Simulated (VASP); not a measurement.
# Si18N24O (a cell with a defect) in VASP: further runs

Si18N24O (a cell with a defect) is run at these levels: r2SCAN; tasks: single point.

Program: VASP 6.6.1. These are calculated values, not measurements. Logs are shortened: lines on timing, memory, paths and dates and some standing lists are left out, and cuts for length are marked.

## Step 1: The cell of the first run

The cell holds a defect, 43 atoms: a = 7.663 Å, b = 7.663 Å, c = 8.778 Å, α = 90.00°, β = 90.00°, γ = 120.00°.

## Step 2: Single point, r2SCAN

Contents of POSCAR:

```
Si18N24O
1.0
    7.6633883300      0.0000000000      0.0000000000
   -3.8316941700      6.6366889800      0.0000000000
    0.0000000000      0.0000000000      8.7784169900
Si N O
18 24 1
Direct
    0.2353670100      0.8336773900      0.2521056600
    0.4108360900      0.2382863900      0.0839400700
    0.8290559300      0.6013057800      0.0839756600
    0.1737478300      0.4063622200      0.2498794100
    0.5906423500      0.7678161300      0.2521120500
    0.7664409500      0.1752899300      0.0839475100
    0.2041841300      0.8293714800      0.5838719800
    0.4060852400      0.2427113400      0.4210846900
    0.8415797400      0.6119629100      0.4326642800
    0.1530782300      0.4329930300      0.5839036500
    0.5952213300      0.7758356000      0.5838836800
    0.7643962000      0.1803985900      0.4165447100
    0.2354829500      0.8337225100      0.9156579500
    0.4061578500      0.2427377100      0.7468191100
    0.8416721600      0.6118948200      0.7353541000
    0.1738056800      0.4063871100      0.9178703400
    0.5907057600      0.7677902000      0.9156244000
    0.7644391700      0.1803151800      0.7513638600
    0.3304637300      0.6686263000      0.2485145000
    0.6712681600      0.3393595600      0.0839801400
    0.9717874700      0.6803360900      0.2529627300
    0.3034288600      0.9764587500      0.0838799900
    0.6699842100      0.7041093800      0.0839203900
    0.3339804500      0.3069295900      0.2481958100
    0.0292876700      0.3302111500      0.0838720600
    0.6951536300      0.0304391000      0.2500311300
    0.3405000300      0.6865958300      0.5838364500
    0.6667043100      0.3429902300      0.4150892600
    0.9883433700      0.5692920500      0.5839734100
    0.3049404200      0.9794563200      0.4150671000
    0.6604802000      0.6951105100      0.4162306900
    0.3256147900      0.3134325800      0.5838984800
    0.0277626200      0.3189322500      0.4091287200
    0.7014327600      0.0387251500      0.5838976700
    0.3306061600      0.6686627700      0.9190602800
    0.6668109100      0.3429834400      0.7529777700
    0.9719168400      0.6802279000      0.9150173600
    0.3048261500      0.9794450600      0.7527468300
    0.6606476700      0.6951641600      0.7515740400
    0.3342350900      0.3071221000      0.9196384000
    0.0278185800      0.3186392300      0.7586578400
    0.6950780600      0.0303494700      0.9177872300
   -0.0275753300     -0.1533223100      0.5838874400
```

Contents of INCAR.step1:

```
SYSTEM = Si18N24O
PREC = Accurate ; ENCUT = 580
ISMEAR = -1 ; SIGMA = 0.01
LREAL = Auto ; LASPH = .TRUE.
NELM = 120 ; NELECT = 200.0
NBANDS = 126 ; GGA = PE
ALGO = Normal ; EDIFF = 1E-5
LWAVE = .TRUE. ; LCHARG = .FALSE.
GGA_COMPAT = .FALSE. ; ISYM = -1
```

Contents of INCAR.step2:

```
SYSTEM = Si18N24O
PREC = Accurate ; ENCUT = 580
EDIFF = 1E-6 ; ISMEAR = -1
SIGMA = 0.01 ; LREAL = Auto
LASPH = .TRUE. ; NELM = 120
ALGO = Normal ; ISIF = 2
LWAVE = .FALSE. ; LCHARG = .FALSE.
METAGGA = R2SCAN ; LMIXTAU = .TRUE.
NELECT = 200.0 ; NBANDS = 126
ISTART = 1 ; GGA_COMPAT = .FALSE.
ISYM = -1
```

Contents of KPOINTS:

```
explicit points
1
Reciprocal
  0.25000000   0.25000000   0.25000000 1
```

Potentials or basis: VASP PAW PBE potentials, release 64 (Si, N, O).

The run is started by

```
cat potpaw_PBE.64/Si/POTCAR potpaw_PBE.64/N/POTCAR potpaw_PBE.64/O/POTCAR > POTCAR
cp INCAR.step1 INCAR
mpirun -np 1 vasp_std > vasp.out
cp INCAR.step2 INCAR
mpirun -np 1 vasp_std > vasp.out
```

OUTCAR:

```text
SYSTEM = Si18N24O
   PREC = Accurate
   ENCUT = 580
   EDIFF = 1E-6
   ISMEAR = -1
   LREAL = Auto
   LASPH = .TRUE.
   NELM = 120
   ISIF = 2
   METAGGA = R2SCAN
   NELECT = 200.0
   ISTART = 1
   ISYM = -1

 ion  position               nearest neighbor table
   1  0.235  0.834  0.252-  30 1.73  19 1.75  22 1.75  21 1.76   7 2.92  13 2.95   5 3.01   9 3.06
                             4 3.07   2 3.07   3 3.08   8 3.10
   2  0.411  0.238  0.084-  24 1.74  40 1.74  20 1.74  22 1.75  14 2.96   8 2.96   6 3.00   3 3.02
                             4 3.07  16 3.07   1 3.07  13 3.07
   3  0.829  0.601  0.084-  20 1.75  23 1.75  21 1.76  37 1.76   2 3.02   6 3.05  15 3.06   9 3.06
                             5 3.08  17 3.08   1 3.08  13 3.08
   4  0.174  0.406  0.250-  33 1.70  24 1.74  25 1.74  19 1.75  16 2.91  10 2.95   5 3.01   8 3.04
                             1 3.07   2 3.07   6 3.08  12 3.09
   5  0.591  0.768  0.252-  31 1.72  19 1.74  26 1.76  23 1.76  11 2.91  17 2.95   4 3.01   1 3.01
                             3 3.08   6 3.09  12 3.11
   6  0.766  0.175  0.084-  20 1.74  26 1.75  42 1.75  25 1.75  18 2.92  12 2.92   2 3.00   3 3.05
                             4 3.08  16 3.08   5 3.09  17 3.09
   7  0.204  0.829  0.584-  30 1.80  38 1.80  43 1.85  29 1.85  27 1.85   9 2.76  15 2.76  10 2.86
                             1 2.92  13 2.92   8 3.09  14 3.09
   8  0.406  0.243  0.421-  28 1.75  32 1.75  30 1.76  24 1.77  14 2.86   2 2.96  12 3.01   4 3.04
                             7 3.09   1 3.10   9 3.12
   9  0.842  0.612  0.433-  21 1.80  31 1.80  28 1.82  29 1.87  43 2.05  15 2.66   7 2.76  11 3.05
[... 14 lines left out ...]
                            13 3.07   2 3.07   6 3.08  18 3.09
  17  0.591  0.768  0.916-  39 1.72  35 1.74  42 1.75  23 1.76  11 2.91   5 2.95  16 3.00  13 3.01
                             3 3.08   6 3.09  18 3.10
  18  0.764  0.180  0.751-  36 1.75  34 1.75  41 1.75  42 1.77   6 2.92  12 2.94  10 3.00  14 3.01
                            15 3.06  11 3.07  16 3.09  17 3.10
  19  0.330  0.669  0.249-   5 1.74   1 1.75   4 1.75
  20  0.671  0.339  0.084-   6 1.74   2 1.74   3 1.75
  21  0.972  0.680  0.253-   1 1.76   3 1.76   9 1.80
  22  0.303  0.976  0.084-   2 1.75  13 1.75   1 1.75
  23  0.670  0.704  0.084-   3 1.75   5 1.76  17 1.76
  24  0.334  0.307  0.248-   2 1.74   4 1.74   8 1.77
  25  0.029  0.330  0.084-   4 1.74  16 1.74   6 1.75
  26  0.695  0.030  0.250-   6 1.75   5 1.76  12 1.77
  27  0.341  0.687  0.584-  11 1.72  10 1.75   7 1.85
  28  0.667  0.343  0.415-  12 1.75   8 1.75   9 1.82
  29  0.988  0.569  0.584-   7 1.85  15 1.87   9 1.87  10 2.00
  30  0.305  0.979  0.415-   1 1.73   8 1.76   7 1.80
  31  0.660  0.695  0.416-   5 1.72  11 1.76   9 1.80
  32  0.326  0.313  0.584-   8 1.75  14 1.75  10 1.95
  33  0.028  0.319  0.409-   4 1.70  12 1.75  10 1.79
  34  0.701  0.039  0.584-  12 1.75  18 1.75  11 1.76
  35  0.331  0.669  0.919-  17 1.74  13 1.75  16 1.75
  36  0.667  0.343  0.753-  18 1.75  14 1.75  15 1.82
  37  0.972  0.680  0.915-  13 1.76   3 1.76  15 1.80
  38  0.305  0.979  0.753-  13 1.73  14 1.76   7 1.80
  39  0.661  0.695  0.752-  17 1.72  11 1.76  15 1.80
  40  0.334  0.307  0.920-   2 1.74  16 1.74  14 1.77
  41  0.028  0.319  0.759-  16 1.70  18 1.75  10 1.79
[... 157 lines left out ...]
   IALGO  =     38    algorithm
   IMIX   =      4    mixing-type and parameters
     AMIX     =   0.40;   BMIX     =  1.00
     AMIX_MAG =   1.60;   BMIX_MAG =  1.00
  volume/ion in A,a.u.               =      10.38        70.07
  Fermi-wavevector in a.u.,A,eV,Ry     =   1.252628  2.367123 21.348575  1.569076
  Thomas-Fermi vector in A             =   2.386519
   LORBIT       =      0    0 simple, 1 ext, 2 COOP (PROOUT), +10 PAW based schemes
   METAGGA = R2SCAN    functional components
   LHFCALC =     F    Hartree Fock is set to
   AEXX    =    0.0000 exact exchange contribution
   IVDW    =     0    specifies the selected vdW correction
   LEPSILON=     F    determine dielectric tensor
   LRPA    =     F    only Hartree local field effects (RPA)
 non-spin polarized calculation
  energy-cutoff  :      580.00
  volume of cell :      446.47
 maximum number of plane-waves:     14173
 NGX is ok and might be reduce to    60
   NGX = 31   NGY = 31   NGZ = 35

 number of electron     200.0000004 magnetization

 Free energy of the ion-electron system (eV)
  ---------------------------------------------------
  ext. energy  EPLUGINS =         0.00000000
  ---------------------------------------------------
  free energy    TOTEN  =      -420.28106887 eV

  energy without entropy =     -420.28106887  energy(sigma->0) =     -420.28106887

 E-fermi :   6.9406     XC(G=0): -11.4880

 val. band max:        6.6784082872   @ k =   0.2500   0.2500   0.2500
 cond. band min:      11.1048203896   @ k =   0.2500   0.2500   0.2500
 fundamental gap:      4.4264121024
 Fermi energy:         6.9405562883

 k-point     1 :       0.2500    0.2500    0.2500
  band No.  band energies     occupation
      1     -13.1199      2.00000
      2     -12.0230      2.00000
      3     -11.6541      2.00000
      4     -11.4121      2.00000
      5     -11.2487      2.00000
      6     -11.0054      2.00000
[... 104 lines left out ...]
    111      12.8939      0.00000
    112      12.9646      0.00000
 [bands above 112 left out]

------------------------ aborting loop because EDIFF is reached ----------------------------------------

  FORCE on cell =-STRESS in cart. coord.  units (eV):
  Direction    XX          YY          ZZ          XY          YZ          ZX
  --------------------------------------------------------------------------------------
  -------------------------------------------------------------------------------------
  Total        6.5413729      1.6446027      1.4390813      5.6596660     -0.0406610     -0.1116158
  in kB       23.4742098      5.9017809      5.1642517     20.3101384     -0.1459151     -0.4005419
  external PRESSURE =      11.5134141 kB  Pullay stress =       0.0000000 kB

 VOLUME and BASIS-vectors are now :
 -----------------------------------------------------------------------------
  energy-cutoff  :      580.00
  volume of cell :      446.47
      direct lattice vectors                 reciprocal lattice vectors
     7.663388330  0.000000000  0.000000000     0.130490582  0.075338772  0.000000000
    -3.831694170  6.636688980  0.000000000     0.000000000  0.150677545  0.000000000
     0.000000000  0.000000000  8.778416990     0.000000000  0.000000000  0.113915755

 POSITION                                       TOTAL-FORCE (eV/Angst)
 -----------------------------------------------------------------------------------
     -1.39069      5.53286      2.21309        -0.038292     -0.020708      0.002590
      2.23536      1.58143      0.73686        -0.004877     -0.030097      0.000269
      4.04936      3.99068      0.73717        -0.085998     -0.006253     -0.000385
     -0.22556      2.69690      2.19355         0.038023     -0.055735      0.031016
      1.58429      5.09576      2.21314         0.001169      0.038556      0.019846
      5.20188      1.16334      0.73693         0.040572      0.038100     -0.002811
[... 35 lines left out ...]
      5.21036      0.20142      8.05672        -0.012740      0.047893      0.019558
      4.20786      5.61914      5.12561         0.256199     -0.254731     -0.001283
 -----------------------------------------------------------------------------------
    total drift:                                0.001093     -0.009828      0.000685

  FREE ENERGIE OF THE ION-ELECTRON SYSTEM (eV)
  ---------------------------------------------------
  free  energy   TOTEN  =      -420.2810688734 eV

  energy  without entropy=     -420.2810688734  energy(sigma->0) =     -420.28106887
```

Run time: 4.9 min. Hardware: 1 thread of AMD EPYC 9R45 (Zen 5), shared host; peak memory 0.59 GiB.

What came out:

* Free energy: -420.2811 eV
* Largest force: 0.402 eV/Å

Forces in eV/Å, atoms in the order of the input:
```
Si  -0.038 -0.021  0.003
Si  -0.005 -0.030  0.000
Si  -0.086 -0.006  0.000
Si   0.038 -0.056  0.031
Si   0.001  0.039  0.020
Si   0.041  0.038 -0.003
Si  -0.014  0.029  0.001
Si   0.007 -0.043 -0.038
Si  -0.051 -0.048 -0.103
Si  -0.012  0.011 -0.003
Si  -0.108  0.023  0.000
Si   0.083  0.010  0.006
Si  -0.033 -0.023 -0.001
Si   0.006 -0.041  0.040
Si  -0.050 -0.050  0.102
Si   0.039 -0.053 -0.030
Si   0.000  0.038 -0.022
Si   0.083  0.009 -0.005
N    0.006  0.010  0.011
N   -0.005 -0.021  0.000
N    0.029  0.013 -0.004
N    0.012 -0.038  0.001
N   -0.043  0.008 -0.001
N    0.018 -0.013 -0.016
N    0.035  0.028  0.000
N   -0.013  0.047 -0.018
N    0.063 -0.074  0.002
N    0.002 -0.078  0.034
N   -0.213  0.341  0.001
N   -0.046 -0.070 -0.027
N   -0.048  0.097  0.027
N    0.196 -0.086  0.001
N   -0.036  0.103 -0.031
N   -0.020  0.051  0.001
N    0.003  0.008 -0.008
N    0.002 -0.078 -0.040
N    0.027  0.014  0.003
N   -0.045 -0.069  0.026
N   -0.048  0.097 -0.028
N    0.016 -0.014  0.017
N   -0.038  0.106  0.030
N   -0.013  0.048  0.020
O    0.256 -0.255 -0.001
```

Levels at points of the mesh, in eV from the Fermi level:
```
           k point  band 98  band 99  band 100  band 101  band 102  band 103
(0.25, 0.25, 0.25)    -0.78    -0.71     -0.26      4.16      4.80      4.94
```

Caveat: the cell carries a net charge on a neutralising background, which shifts energy and pressure; the cell is charged against a uniform background, so pressure and absolute levels hang on convention; the PAW data sets were made with another functional, which shifts forces and pressure a little.

(Continued in part 2 of 2.)
